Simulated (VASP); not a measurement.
## MnO: single point with PBE+U

Crystal: MnO.

```
Mn O
1.0
     4.45229    2.22615    2.22615
     2.22615    4.45229    2.22615
     2.22615    2.22615    4.45229
Mn O
2 2
Direct
  0.00000 0.00000 0.00000
  0.50000 0.50000 0.50000
  0.25000 0.25000 0.25000
  0.75000 0.75000 0.75000
```

- Program: VASP 6.6.1
- Task: single point
- Functional: PBE
- Potentials or basis: VASP PAW PBE potentials, release 64 (Mn_pv, O)
- Cutoff: 520 eV
- k mesh: 7 × 7 × 7
- Occupations: fermi-dirac, width 0.0521 eV
- Spin: no spin polarisation
- Hubbard terms: Mn d U = 1.03 eV
- Dipole correction: no
- k mesh for the DOS: 11 × 11 × 11
- Occupations for the DOS: tetrahedron
- Further INCAR settings: ALGO = Normal; EDIFF = 1e-06; NBANDS = 27

| Property | Result |
| --- | --- |
| Valence electrons inside the program's atomic spheres | Mn 11.38; O 4.93 |

Levels at points of the mesh, in eV from the Fermi level:
```csv
k point,band 17,band 18,band 19,band 20,band 21,band 22
"(0.00, 0.00, 0.00)",-1.18,-0.19,-0.19,-0.02,-0.02,-0.01
```

Eigenvalues of the final occupation matrices:
```
    site  spin  trace               eigenvalues
site 1 d     1   2.54  0.14 0.14 0.75 0.75 0.75
site 1 d     2   2.54  0.14 0.14 0.75 0.75 0.75
site 2 d     1   2.54  0.14 0.14 0.75 0.75 0.75
site 2 d     2   2.54  0.14 0.14 0.75 0.75 0.75
```

It took 5.4 min on 1 thread of Intel(R) Xeon(R) Processor (Emerald Rapids), on a shared host, peak memory 0.34 GiB.

Caveat: the run has no spin polarisation; U without spin polarisation on a metal has little footing. Spin polarisation is off, so any magnetic state and its effect on volume and gap are missing.
